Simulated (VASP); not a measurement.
# Zr (P6_3/mmc) in VASP: single point with LDA

Aim: the single point of Zr with LDA.

Program: VASP 6.6.1. These are calculated values, not measurements. Logs are shortened: lines on timing, memory, paths and dates and some standing lists are left out, and cuts for length are marked.

## Step 1: The cell of the first run

Symmetry: P6_3/mmc, No. 194, hexagonal system. The conventional cell has a = 3.143 Å, b = 3.143 Å, c = 5.092 Å, α = 90.00°, β = 90.00°, γ = 120.00°. Within 4.1 Å of Zr (site symmetry -6m2) lie 12 Zr at 3.13 to 3.14 Å.

## Step 2: Single point, LDA

Contents of INCAR:

```
SYSTEM = Zr
PREC     = Accurate       ! precision mode
ENCUT    = 500            ! plane-wave cutoff, eV
EDIFF    = 1E-6           ! SCF threshold, eV
ISMEAR   = 0              ! smearing method
SIGMA    = 0.1            ! smearing width, eV
LREAL    = .False.        ! projectors in reciprocal space
LASPH    = .True.         ! aspherical terms in the spheres
NELM     = 120            ! most SCF steps
ALGO     = Normal         ! electronic algorithm
ISIF     = 2              ! what is computed and relaxed
LWAVE    = .False.        ! write WAVECAR
LCHARG   = .True.         ! write CHGCAR
LELF     = .True.         ! ELF
LVHAR    = .True.       
NBANDS   = 19             ! bands
GGA_COMPAT= .False.
```

Contents of KPOINTS:

```
regular mesh
0
Gamma
  15 15 8
  0 0 0
```

Contents of POSCAR:

```
Zr
1.0
    3.1433764872      0.0000000000      0.0000000000
   -1.5716882436      2.7222438915      0.0000000000
    0.0000000000      0.0000000000      5.0918250610
Zr
2
Direct
    0.3333333333      0.6666666667      0.2500000000
    0.6666666667      0.3333333333      0.7500000000
```

Potentials or basis: VASP PAW LDA potentials, release 64 (Zr_sv).

Launch:

```bash
> cat potpaw_LDA.64/Zr_sv/POTCAR > POTCAR
> mpirun -np 1 vasp_std > vasp.out
```

OUTCAR:

```text
SYSTEM = Zr
   PREC = Accurate
   ENCUT = 500
   EDIFF = 1E-6
   ISMEAR = 0
   LREAL = .False.
   LASPH = .True.
   NELM = 120
   ISIF = 2

 ion  position               nearest neighbor table
   1  0.333  0.667  0.250-   2 3.13   2 3.13   2 3.13   2 3.13   2 3.13   2 3.13
   2  0.667  0.333  0.750-   1 3.13   1 3.13   1 3.13   1 3.13   1 3.13   1 3.13

  LATTYP: Found a hexagonal cell.
 ALAT       =     3.1433764872
 C/A-ratio  =     1.6198584808

  Lattice vectors:

 A1 = (   3.1433764872,   0.0000000000,   0.0000000000)
 A2 = (  -1.5716882436,   2.7222438915,   0.0000000000)
 A3 = (   0.0000000000,   0.0000000000,   5.0918250610)

Analysis of symmetry for initial positions (statically):
=====================================================================
 Subroutine PRICEL returns:
 Original cell was already a primitive cell.

 Routine SETGRP: Setting up the symmetry group for a
 hexagonal supercell.

 Subroutine GETGRP returns: Found 24 space group operations
 (whereof 12 operations were pure point group operations)
 out of a pool of 24 trial point group operations.

The static configuration has the point symmetry D_3d.
 The point group associated with its full space group is D_6h.

Analysis of symmetry for dynamics (positions and initial velocities):
=====================================================================
 Subroutine PRICEL returns:
 Original cell was already a primitive cell.

 Routine SETGRP: Setting up the symmetry group for a
 hexagonal supercell.

 Subroutine GETGRP returns: Found 24 space group operations
 (whereof 12 operations were pure point group operations)
 out of a pool of 24 trial point group operations.

The dynamic configuration has the point symmetry D_3d.
 The point group associated with its full space group is D_6h.

 Subroutine INISYM returns: Found 24 space group operations
 (whereof 12 operations are pure point group operations),
 and found     1 'primitive' translations

----------------------------------------------------------------------------------------

                                     Primitive cell

  volume of cell :      43.5709

  direct lattice vectors                    reciprocal lattice vectors
     3.143376487  0.000000000  0.000000000     0.318129249  0.183672007  0.000000000
    -1.571688244  2.722243891  0.000000000     0.000000000  0.367344015  0.000000000
     0.000000000  0.000000000  5.091825061     0.000000000  0.000000000  0.196393236

  length of vectors
     3.143376487  3.143376487  5.091825061     0.367344015  0.367344015  0.196393236

  position of ions in fractional coordinates (direct lattice)
     0.333333333  0.666666667  0.250000000
     0.666666667  0.333333333  0.750000000

  ion indices of the primitive-cell ions
   primitive index   ion index
                 1           1
                 2           2

----------------------------------------------------------------------------------------

 KPOINTS: regular mesh

Automatic generation of k-mesh.
 Grid dimensions read from file:
 generate k-points for:   15   15    8

 Generating k-lattice:

  Cartesian coordinates                     Fractional coordinates (reciprocal lattice)
     0.021208617  0.012244800  0.000000000     0.066666667  0.000000000  0.000000000
     0.000000000  0.024489601  0.000000000     0.000000000  0.066666667  0.000000000
     0.000000000  0.000000000  0.024549154     0.000000000  0.000000000  0.125000000

  Length of vectors
     0.024489601  0.024489601  0.024549154

  Shift w.r.t. Gamma in fractional coordinates (k-lattice)
     0.000000000  0.000000000  0.000000000

 Subroutine IBZKPT returns following result:
 ===========================================

 Found    135 irreducible k-points:

 Following reciprocal coordinates:
            Coordinates               Weight
  0.000000  0.000000  0.000000      1.000000
  0.066667  0.000000  0.000000      6.000000
  0.133333 -0.000000  0.000000      6.000000
  0.200000 -0.000000  0.000000      6.000000
  0.266667 -0.000000  0.000000      6.000000
  0.333333 -0.000000  0.000000      6.000000
[... 16 lines left out ...]
  0.333333  0.200000  0.000000     12.000000
  0.400000  0.200000  0.000000      6.000000
 [... further k-points ...]
   k-points           NKPTS =    135   k-points in BZ     NKDIM =    135   number of bands    NBANDS=     19
   number of dos      NEDOS =    301   number of ions     NIONS =      2
   total plane-waves  NPLWV =  23040
   dimension x,y,z NGX =    24 NGY =   24 NGZ =   40
   dimension x,y,z NGXF=    48 NGYF=   48 NGZF=   80
   ions per type =               2
   NGX,Y,Z   is equivalent  to a cutoff of  12.69, 12.69, 13.06 a.u.
   NGXF,Y,Z  is equivalent  to a cutoff of  25.39, 25.39, 26.12 a.u.
 SYSTEM =  Zr
   PREC   = accura    normal or accurate (medium, high low for compatibility)
   ISTART =      0    job   : 0-new  1-cont  2-samecut
   ICHARG =      2    charge: 1-file 2-atom 10-const
   ISPIN  =      1    spin polarized calculation?
   LNONCOLLINEAR =      F non collinear calculations
   LSORBIT =      F    spin-orbit coupling
   LASPH  =      T    aspherical Exc in radial PAW
   ENCUT  =  500.0 eV  36.75 Ry    6.06 a.u.   5.73  5.73  9.28*2*pi/ulx,y,z
   NELM   =    120;   NELMIN=  2; NELMDL= -5     # of ELM steps
   EDIFF  = 0.1E-05   stopping-criterion for ELM
   LREAL  =      F    real-space projection
   EDIFFG = 0.1E-04   stopping-criterion for IOM
   NSW    =      0    number of steps for IOM
   IBRION =     -1    ionic relax: 0-MD 1-quasi-New 2-CG
   NFREE  =      0    steps in history (QN), initial steepest desc. (CG)
   ISIF   =      2    stress and relaxation
   ISYM   =      2    0-nonsym 1-usesym 2-fastsym
   POTIM  = 0.5000    time-step for ionic-motion
   TEBEG  =    0.0;   TEEND  =   0.0 temperature during run
   PSTRESS=    0.0 pullay stress
   NELECT =      24.0000    total number of electrons
   NUPDOWN=      -1.0000    fix difference up-down
   EMIN   =  10.00;   EMAX   =-10.00  energy-range for DOS
   EFERMI =   0.00;   METHOD = LEGACY
   ISMEAR =     0;   SIGMA  =   0.10  broadening in eV -4-tet -1-fermi 0-gaus
   EFERMI_NEDOS =   21; number of points for ismear=-14 and -15
   IALGO  =     38    algorithm
   IMIX   =      4    mixing-type and parameters
     AMIX     =   0.40;   BMIX     =  1.00
     AMIX_MAG =   1.60;   BMIX_MAG =  1.00
  volume/ion in A,a.u.               =      21.79       147.02
  Fermi-wavevector in a.u.,A,eV,Ry     =   1.341981  2.535976 24.502899  1.800912
  Thomas-Fermi vector in A             =   2.470171
   LORBIT       =      0    0 simple, 1 ext, 2 COOP (PROOUT), +10 PAW based schemes
   GGA     = CA    functional components
   LHFCALC =     F    Hartree Fock is set to
   AEXX    =    0.0000 exact exchange contribution
   IVDW    =     0    specifies the selected vdW correction
   LEPSILON=     F    determine dielectric tensor
   LRPA    =     F    only Hartree local field effects (RPA)
 non-spin polarized calculation
 Gauss-broadening in eV      SIGMA  =   0.10
  energy-cutoff  :      500.00
  volume of cell :       43.57
 maximum number of plane-waves:      1128
 NGX is ok and might be reduce to    24

 number of electron      23.9999999 magnetization

 Free energy of the ion-electron system (eV)
  ---------------------------------------------------
  ext. energy  EPLUGINS =         0.00000000
  ---------------------------------------------------
  free energy    TOTEN  =       -18.58957726 eV

  energy without entropy =      -18.57892373  energy(sigma->0) =      -18.58425049

 E-fermi :   9.5651     XC(G=0): -11.5998

 val. band max:        9.5624349394   @ k =   0.0667   0.0667   0.3750
 cond. band min:       9.5712011122   @ k =   0.4667  -0.0000   0.0000
 fundamental gap:      0.0087661727
 Fermi energy:         9.5650876418

 k-point     1 :       0.0000    0.0000    0.0000
  band No.  band energies     occupation
      1     -38.8851      2.00000
      2     -38.6895      2.00000
      3     -17.6675      2.00000
      4     -16.5832      2.00000
      5     -16.5832      2.00000
      6     -16.4447      2.00000
[... 11 lines left out ...]
     18      11.8977      0.00000
     19      14.3064      0.00000

 k-point     2 :       0.0667    0.0000    0.0000
  band No.  band energies     occupation
      1     -38.8781      2.00000
      2     -38.6862      2.00000
      3     -17.6505      2.00000
      4     -16.6238      2.00000
      5     -16.5960      2.00000
      6     -16.4643      2.00000
[... 11 lines left out ...]
     18      11.7743      0.00000
     19      14.3968      0.00000

 k-point     3 :       0.1333   -0.0000    0.0000
  band No.  band energies     occupation
      1     -38.8579      2.00000
      2     -38.6770      2.00000
      3     -17.6010      2.00000
      4     -16.7383      2.00000
      5     -16.6315      2.00000
      6     -16.5805      2.00000
[... 11 lines left out ...]
     18      11.6139      0.00000
     19      14.6022      0.00000

 k-point     4 :       0.2000   -0.0000    0.0000
  band No.  band energies     occupation
      1     -38.8274      2.00000
      2     -38.6641      2.00000
      3     -17.5233      2.00000
      4     -16.9063      2.00000
      5     -16.7457      2.00000
      6     -16.6816      2.00000
[... 11 lines left out ...]
     18      12.1845      0.00000
     19      14.8188      0.00000

 k-point     5 :       0.2667   -0.0000    0.0000
  band No.  band energies     occupation
      1     -38.7907      2.00000
      2     -38.6506      2.00000
      3     -17.4246      2.00000
      4     -17.0975      2.00000
      5     -16.9273      2.00000
      6     -16.7370      2.00000
[... 11 lines left out ...]
     18      12.9276      0.00000
     19      14.9903      0.00000
[... 334 lines left out ...]
      2     -38.6377      2.00000
      3     -17.2873      2.00000
      4     -17.1844      2.00000
      5     -17.1570      2.00000
      6     -16.8151      2.00000
[... 11 lines left out ...]
     18      14.6145      0.00000
     19      14.7368      0.00000

 k-point    22 :       0.2667    0.2000    0.0000
  band No.  band energies     occupation
      1     -38.7122      2.00000
      2     -38.6335      2.00000
      3     -17.3002      2.00000
      4     -17.2019      2.00000
      5     -17.1841      2.00000
      6     -16.9052      2.00000
[... 11 lines left out ...]
     18      14.6867      0.00000
     19      15.6004      0.00000

 k-point    23 :       0.3333    0.2000    0.0000
  band No.  band energies     occupation
      1     -38.6871      2.00000
      2     -38.6343      2.00000
      3     -17.3786      2.00000
      4     -17.2116      2.00000
      5     -17.0905      2.00000
      6     -16.9887      2.00000
[... 11 lines left out ...]
     18      14.6563      0.00000
     19      16.3736      0.00000

 k-point    24 :       0.4000    0.2000    0.0000
  band No.  band energies     occupation
      1     -38.6762      2.00000
      2     -38.6365      2.00000
      3     -17.4059      2.00000
      4     -17.2078      2.00000
      5     -17.0450      2.00000
      6     -17.0261      2.00000
[... 11 lines left out ...]
     18      14.6383      0.00000
     19      16.5874      0.00000

 [... further k-points ...]
[... 5 lines left out ...]
  --------------------------------------------------------------------------------------
  -------------------------------------------------------------------------------------
  Total        0.0105813      0.0105813      0.0327443      0.0000000      0.0000000      0.0000000
  in kB        0.3890920      0.3890920      1.2040629      0.0000000      0.0000000      0.0000000
  external PRESSURE =       0.6607490 kB  Pullay stress =       0.0000000 kB

 VOLUME and BASIS-vectors are now :
 -----------------------------------------------------------------------------
  energy-cutoff  :      500.00
  volume of cell :       43.57
      direct lattice vectors                 reciprocal lattice vectors
     3.143376487  0.000000000  0.000000000     0.318129249  0.183672007  0.000000000
    -1.571688244  2.722243891  0.000000000     0.000000000  0.367344015  0.000000000
     0.000000000  0.000000000  5.091825061     0.000000000  0.000000000  0.196393236

 POSITION                                       TOTAL-FORCE (eV/Angst)
 -----------------------------------------------------------------------------------
     -0.00000      1.81483      1.27296        -0.000000      0.000000      0.000000
      1.57169      0.90741      3.81887         0.000000     -0.000000      0.000000
 -----------------------------------------------------------------------------------
    total drift:                                0.000000     -0.000000      0.000000

  FREE ENERGIE OF THE ION-ELECTRON SYSTEM (eV)
  ---------------------------------------------------
  free  energy   TOTEN  =       -18.5895772625 eV

  energy  without entropy=      -18.5789237269  energy(sigma->0) =      -18.58425049
```

Wall time 87 s (1 thread of Intel Xeon 8481C, shared host); peak memory 0.2 GiB.

What came out:

* Free energy: -18.5896 eV
* Pressure: 0.1 GPa
* Band gap on the k mesh: zero (bands 12 and 13 overlap by 1.35 eV)

Stress tensor (GPa, compression positive):
```
0.04 0.00 0.00
0.00 0.04 0.00
0.00 0.00 0.12
```
